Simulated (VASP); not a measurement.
# Ti2TeP2 (P4/mmm) in VASP: single point with PBE

Aim: the single point of Ti2TeP2 with PBE.

Program: VASP 6.6.1. These are calculated values, not measurements. Logs are shortened: lines on timing, memory, paths and dates and some standing lists are left out, and cuts for length are marked.

## Step 1: The cell of the first run

It takes space group P4/mmm (No. 123, tetragonal). The conventional cell has a = 4.518 Å, b = 4.518 Å, c = 4.521 Å, α = 90.00°, β = 90.00°, γ = 90.00°. Within 3.4 Å of Ti (site symmetry mmm) lie 4 P at 2.54 Å and 4 Ti at 3.20 Å and 4 Te at 3.20 Å. Te (site symmetry 4/mmm) has 8 Ti at 3.20 Å and 8 P at 3.38 Å within 4.2 Å. P (site symmetry 4mm) has 2 P at 2.20 to 2.32 Å and 4 Ti at 2.54 Å within 2.9 Å.

The cell was generated, and may not be a known phase.

## Step 2: Single point, PBE

Contents of INCAR:

```
ALGO = Normal
EDIFF = 1E-6
ENCUT = 500
GGA = PE
GGA_COMPAT = F
ISIF = 2
ISMEAR = 0
LASPH = T
LCHARG = F
LREAL = F
LWAVE = F
NBANDS = 28
NELM = 120
PREC = Accurate
SIGMA = 0.2
```

Contents of KPOINTS:

```
k-points
0
Gamma
  4 4 3
```

Contents of POSCAR:

```
Ti2TeP2
1.0
    4.5184431101      0.0000000000      0.0000000000
    0.0000000000      4.5184431101      0.0000000000
    0.0000000000      0.0000000000      4.5211204425
Ti Te P
2 1 2
Direct
    0.5000000000      0.0000000000      0.5000000000
    0.0000000000      0.5000000000      0.5000000000
    0.0000000000      0.0000000000      0.0000000000
    0.5000000000      0.5000000000      0.7565602109
    0.5000000000      0.5000000000      0.2434397891
```

Potentials or basis: VASP PAW PBE potentials, release 64 (Ti_sv, Te, P).

Command:

```bash
cat potpaw_PBE.64/Ti_sv/POTCAR potpaw_PBE.64/Te/POTCAR potpaw_PBE.64/P/POTCAR > POTCAR
mpirun -np 1 vasp_std > vasp.out
```

OUTCAR:

```text
EDIFF = 1E-6
   ENCUT = 500
   GGA = PE
   ISIF = 2
   ISMEAR = 0
   LASPH = T
   LREAL = F
   NELM = 120
   PREC = Accurate

 ion  position               nearest neighbor table
   1  0.500  0.000  0.500-   4 2.54   5 2.54   4 2.54   5 2.54   3 3.20   3 3.20   3 3.20   3 3.20

   2  0.000  0.500  0.500-   4 2.54   5 2.54   4 2.54   5 2.54   3 3.20   3 3.20   3 3.20   3 3.20

   3  0.000  0.000  0.000-   1 3.20   2 3.20   1 3.20   2 3.20   2 3.20   2 3.20   1 3.20   1 3.20

   4  0.500  0.500  0.757-   5 2.20   5 2.32   1 2.54   2 2.54   1 2.54   2 2.54
   5  0.500  0.500  0.243-   4 2.20   4 2.32   2 2.54   1 2.54   1 2.54   2 2.54

  LATTYP: Found a simple tetragonal cell.
 ALAT       =     4.5184431101
 C/A-ratio  =     1.0005925343

  Lattice vectors:

 A1 = (   4.5184431101,   0.0000000000,   0.0000000000)
 A2 = (   0.0000000000,   4.5184431101,   0.0000000000)
 A3 = (   0.0000000000,   0.0000000000,   4.5211204425)

Analysis of symmetry for initial positions (statically):
=====================================================================
 Subroutine PRICEL returns:
 Original cell was already a primitive cell.

 Routine SETGRP: Setting up the symmetry group for a
 simple tetragonal supercell.

 Subroutine GETGRP returns: Found 16 space group operations
 (whereof 16 operations were pure point group operations)
 out of a pool of 16 trial point group operations.

The static configuration has the point symmetry D_4h.

Analysis of symmetry for dynamics (positions and initial velocities):
=====================================================================
 Subroutine PRICEL returns:
 Original cell was already a primitive cell.

 Routine SETGRP: Setting up the symmetry group for a
 simple tetragonal supercell.

 Subroutine GETGRP returns: Found 16 space group operations
 (whereof 16 operations were pure point group operations)
 out of a pool of 16 trial point group operations.

The dynamic configuration has the point symmetry D_4h.

 Subroutine INISYM returns: Found 16 space group operations
 (whereof 16 operations are pure point group operations),
 and found     1 'primitive' translations

----------------------------------------------------------------------------------------

                                     Primitive cell

[... 81 lines left out ...]
   ENCUT  =  500.0 eV  36.75 Ry    6.06 a.u.   8.24  8.24  8.24*2*pi/ulx,y,z
   NELM   =    120;   NELMIN=  2; NELMDL= -5     # of ELM steps
   EDIFF  = 0.1E-05   stopping-criterion for ELM
   LREAL  =      F    real-space projection
   EDIFFG = 0.1E-04   stopping-criterion for IOM
   NSW    =      0    number of steps for IOM
   IBRION =     -1    ionic relax: 0-MD 1-quasi-New 2-CG
   NFREE  =      0    steps in history (QN), initial steepest desc. (CG)
   ISIF   =      2    stress and relaxation
   ISYM   =      2    0-nonsym 1-usesym 2-fastsym
   POTIM  = 0.5000    time-step for ionic-motion
   TEBEG  =    0.0;   TEEND  =   0.0 temperature during run
   PSTRESS=    0.0 pullay stress
   NELECT =      40.0000    total number of electrons
   NUPDOWN=      -1.0000    fix difference up-down
   EMIN   =  10.00;   EMAX   =-10.00  energy-range for DOS
   EFERMI =   0.00;   METHOD = LEGACY
   ISMEAR =     0;   SIGMA  =   0.20  broadening in eV -4-tet -1-fermi 0-gaus
   EFERMI_NEDOS =   21; number of points for ismear=-14 and -15
   IALGO  =     38    algorithm
   IMIX   =      4    mixing-type and parameters
     AMIX     =   0.40;   BMIX     =  1.00
     AMIX_MAG =   1.60;   BMIX_MAG =  1.00
  volume/ion in A,a.u.               =      18.46       124.58
  Fermi-wavevector in a.u.,A,eV,Ry     =   1.238854  2.341095 20.881680  1.534760
  Thomas-Fermi vector in A             =   2.373362
   LORBIT       =      0    0 simple, 1 ext, 2 COOP (PROOUT), +10 PAW based schemes
   GGA     = PE    functional components
   LHFCALC =     F    Hartree Fock is set to
   AEXX    =    0.0000 exact exchange contribution
   IVDW    =     0    specifies the selected vdW correction
   LEPSILON=     F    determine dielectric tensor
   LRPA    =     F    only Hartree local field effects (RPA)
 non-spin polarized calculation
 Gauss-broadening in eV      SIGMA  =   0.20
  energy-cutoff  :      500.00
  volume of cell :       92.30
 maximum number of plane-waves:      2360
 NGX is ok and might be reduce to    36

 number of electron      39.9999995 magnetization

 Free energy of the ion-electron system (eV)
  ---------------------------------------------------
  ext. energy  EPLUGINS =         0.00000000
  ---------------------------------------------------
  free energy    TOTEN  =       -31.82354818 eV

  energy without entropy =      -31.73318757  energy(sigma->0) =      -31.77836787

 E-fermi :   8.7811     XC(G=0): -10.9270

 val. band max:        8.7677126251   @ k =   0.2500   0.2500   0.0000
 cond. band min:       8.8042233891   @ k =   0.5000   0.2500   0.3333
 fundamental gap:      0.0365107640
 Fermi energy:         8.7810918517

 k-point     1 :       0.0000    0.0000    0.0000
  band No.  band energies     occupation
      1     -48.5644      2.00000
      2     -48.5375      2.00000
      3     -24.9500      2.00000
      4     -24.9148      2.00000
      5     -24.8666      2.00000
      6     -24.8666      2.00000
[... 361 lines left out ...]
     27      10.8178      0.00000
     28      11.4705      0.00000

------------------------ aborting loop because EDIFF is reached ----------------------------------------

  FORCE on cell =-STRESS in cart. coord.  units (eV):
  Direction    XX          YY          ZZ          XY          YZ          ZX
  --------------------------------------------------------------------------------------
  -------------------------------------------------------------------------------------
  Total        0.0721895      0.0721895     -0.0972485      0.0000000     -0.0000000      0.0000000
  in kB        1.2530289      1.2530289     -1.6879894      0.0000000     -0.0000000      0.0000000
  external PRESSURE =       0.2726895 kB  Pullay stress =       0.0000000 kB

 VOLUME and BASIS-vectors are now :
 -----------------------------------------------------------------------------
  energy-cutoff  :      500.00
  volume of cell :       92.30
      direct lattice vectors                 reciprocal lattice vectors
     4.518443110  0.000000000  0.000000000     0.221315169  0.000000000  0.000000000
     0.000000000  4.518443110  0.000000000     0.000000000  0.221315169  0.000000000
     0.000000000  0.000000000  4.521120443     0.000000000  0.000000000  0.221184110

 POSITION                                       TOTAL-FORCE (eV/Angst)
 -----------------------------------------------------------------------------------
      2.25922      0.00000      2.26056         0.000000      0.000000      0.000000
      0.00000      2.25922      2.26056         0.000000      0.000000      0.000000
      0.00000      0.00000      0.00000         0.000000      0.000000      0.000000
      2.25922      2.25922      3.42050         0.000000     -0.000000      0.035722
      2.25922      2.25922      1.10062         0.000000      0.000000     -0.035722
 -----------------------------------------------------------------------------------
    total drift:                                0.000000     -0.000000      0.000000

  FREE ENERGIE OF THE ION-ELECTRON SYSTEM (eV)
  ---------------------------------------------------
  free  energy   TOTEN  =       -31.8235481796 eV

  energy  without entropy=      -31.7331875690  energy(sigma->0) =      -31.77836787
```

OSZICAR:

```text
N       E                     dE             d eps       ncg     rms          rms(c)
DAV:   1     0.412072123039E+03    0.41207E+03   -0.18480E+04   672   0.144E+03
DAV:   2     0.174908638796E+02   -0.39458E+03   -0.38479E+03   680   0.426E+02
DAV:   3    -0.319813307567E+02   -0.49472E+02   -0.48179E+02  1080   0.128E+02
DAV:   4    -0.367514313059E+02   -0.47701E+01   -0.47372E+01  1064   0.344E+01
DAV:   5    -0.369643295920E+02   -0.21290E+00   -0.21271E+00   988   0.599E+00    0.176E+01
DAV:   6    -0.333880598944E+02    0.35763E+01   -0.52223E+01   904   0.433E+01    0.107E+01
DAV:   7    -0.320718181824E+02    0.13162E+01   -0.17848E+01   872   0.259E+01    0.599E+00
DAV:   8    -0.318197682107E+02    0.25205E+00   -0.16809E+00   856   0.846E+00    0.273E+00
DAV:   9    -0.318294897553E+02   -0.97215E-02   -0.13456E-01  1044   0.185E+00    0.158E+00
DAV:  10    -0.318261048046E+02    0.33850E-02   -0.98833E-02   904   0.205E+00    0.410E-01
DAV:  11    -0.318238482663E+02    0.22565E-02   -0.25681E-02   872   0.985E-01    0.248E-01
DAV:  12    -0.318235359369E+02    0.31233E-03   -0.22531E-03   844   0.329E-01    0.103E-01
DAV:  13    -0.318235686682E+02   -0.32731E-04   -0.15163E-04   940   0.795E-02    0.404E-02
DAV:  14    -0.318235505949E+02    0.18073E-04   -0.42774E-05   980   0.447E-02    0.159E-02
DAV:  15    -0.318235481958E+02    0.23991E-05   -0.10173E-05   856   0.177E-02    0.500E-03
DAV:  16    -0.318235481796E+02    0.16205E-07   -0.56025E-07   448   0.537E-03
   1 F= -.31823548E+02 E0= -.31778368E+02  d E =-.903606E-01
```

stdout:

```text
POSCAR found type information on POSCAR TiTeP
 POSCAR found :  3 types and       5 ions
 scaLAPACK will be used
 LDA part: xc-table for (Slater+PW92), standard interpolation
 POSCAR, INCAR and KPOINTS ok, starting setup
 FFT: planning ... GRIDC
 FFT: planning ... GRID_SOFT
 FFT: planning ... GRID
 WAVECAR not read
 entering main loop
```

It took 30 s on 1 thread of Intel Xeon (Emerald Rapids), shared host; peak memory 0.21 GiB.

What came out:

| Item | Value |
| --- | --- |
| Free energy | -31.8235 eV |
| Pressure | 0.0 GPa |
| Largest force | 0.036 eV/Å |
| Band gap on the k mesh | zero (bands 20 and 21 overlap by 0.58 eV) |

Forces in eV/Å, atoms in the order of the input:
```
Ti   0.000  0.000  0.000
Ti   0.000  0.000  0.000
Te   0.000  0.000  0.000
P    0.000  0.000  0.036
P    0.000  0.000 -0.036
```

Stress tensor (GPa, compression positive):
```
 0.13  0.00  0.00
 0.00  0.13  0.00
 0.00  0.00 -0.17
```

Levels at points of the mesh, in eV from the Fermi level:
```tsv
k point	band 17	band 18	band 19	band 20	band 21	band 22	band 23	band 24
(0.00, 0.00, 0.00)	-1.76	-1.38	-1.25	-0.59	-0.28	-0.28	0.76	0.76
(0.50, 0.00, 0.00)	-2.84	-2.04	-0.92	0.17	0.44	0.51	0.76	1.23
(0.50, 0.50, 0.00)	-2.21	-0.32	-0.32	-0.17	-0.17	0.76	1.26	1.81
```

Caveat: the k points lie up to 0.46 Å⁻¹ apart, too coarse for converged energies and pressures of a metal; spin-orbit coupling is left out, which moves the levels of the heavy elements.

The gap in the log of VASP goes by the Fermi energy; the results here count the filled bands.